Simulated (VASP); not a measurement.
Input of a VASP 6.6.1 run:

Contents of INCAR:

```
PREC = Accurate
ENCUT = 520
EDIFF = 1E-6
ISMEAR = 0
SIGMA = 0.1
LREAL = False
LASPH = True
NELM = 60
ALGO = Fast
ISIF = 2
LWAVE = False
LCHARG = True
GGA = PE
LELF = True
LVHAR = True
NBANDS = 29
```

File KPOINTS:

```
Automatic mesh
0
Gamma
  8 8 8
```

POSCAR

```
HfTi2Si2
1.0
    5.1155925864      0.0000000000      0.0000000000
    0.0000000000      5.1155925864      0.0000000000
    0.0000000000      0.0000000000      5.0643783467
Hf Ti Si
1 2 2
Direct
    0.0000000000      0.0000000000      0.0000000000
    0.0000000000      0.5000000000      0.0000000000
    0.5000000000      0.0000000000      0.0000000000
    0.5000000000      0.5000000000      0.0000000000
    0.0000000000      0.0000000000      0.5000000000
```

Potentials or basis: VASP PAW PBE potentials, release 64 (Hf_pv, Ti_sv, Si).

Run with:

```bash
$ cat potpaw_PBE.64/Hf_pv/POTCAR potpaw_PBE.64/Ti_sv/POTCAR potpaw_PBE.64/Si/POTCAR > POTCAR
$ mpirun -np 1 vasp_std > vasp.out
```

Task: What does it give for the pressure?

Result: 0.0 GPa.

Task: Predict the band gap on the k mesh.

Result: Zero (bands 21 and 22 overlap by 0.96 eV).

Stress tensor (GPa, compression positive):
```
-0.12  0.00  0.00
 0.00 -0.12  0.00
 0.00  0.00  0.22
```

Caveat: spin-orbit coupling is left out, which moves the levels of the heavy elements.

Run time: the PBE single point behind this (5 atoms in its input) needed 7.7 min (wall time) on one MPI rank of Intel Xeon 6975P-C (Granite Rapids). The host was shared with other jobs.
